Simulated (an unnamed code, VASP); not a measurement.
## One calculation of H3C2Cl, two programs

```
Cl H C
1.0
     7.85142    0.00000    0.00000
     0.00000    7.85142    0.00000
     0.00000    0.00000    7.85142
Cl H C
4 12 8
Direct
  0.18033 0.28681 0.46885
  0.64783 0.36434 0.24384
  0.00423 0.60149 0.10793
  0.19090 0.11440 0.00678
  0.27101 0.35562 0.59084
  0.78575 0.43666 0.18323
  0.99039 0.67712 0.25799
  0.05086 0.14464 0.92067
  0.47778 0.78704 0.08001
  0.42527 0.97648 0.45970
  0.70854 0.73304 0.41839
  0.09513 0.80922 0.58487
  0.87926 0.35315 0.69591
  0.75176 0.99244 0.88580
  0.36018 0.48867 0.93888
  0.56032 0.47666 0.55986
  0.44348 0.91240 0.34016
  0.46295 0.84448 0.20324
  0.97231 0.78090 0.53216
  0.83297 0.75266 0.47269
  0.79151 0.10802 0.82495
  0.83774 0.23840 0.75735
  0.49471 0.48445 0.68028
  0.42291 0.48908 0.81699
```

Alike in both runs: functional PBE; dispersion D3(BJ); k mesh 1 × 1 × 1; occupations fermi-dirac, width 0.05 eV; no spin polarisation.

The unnamed code relaxed the structure, and its values are those at the end. VASP's run is a single point on that final structure, the one shown.

```csv
,VASP,unnamed code
version,VASP 6.6.1,unnamed code
potentials or method,"VASP PAW PBE potentials, release 64 (Cl, H, C)","scalar-relativistic, plane waves, PAW"
plane-wave cutoff (eV),520,420
valence electrons in the cell,72,72
```

The unnamed code gave:

- rms of the force components (eV/Å): 0.066

Which values does VASP return?

rms of the force components (eV/Å): 0.076.

Time and hardware:

|  | unnamed code | VASP |
| --- | --- | --- |
| wall time | 22 s | not given |
| run on | 1 thread | 1 core |
| processor | Intel Xeon Platinum 8488C (Sapphire Rapids) | AMD EPYC 9R45 (Zen 5) |
| launch command | `dft run input.yaml --threads 1 --pin off --max-ram 3072MiB --backend cpu --events-out ev --progress --plain --runs-dir out` | `mpirun -np 1 vasp_gam > vasp.out` |

Each time is that of a single run on a shared host, so it is rough. The unnamed code's time covers its whole relaxation, of 14 steps. The unnamed code was a development build. These times show the scale of the cost.
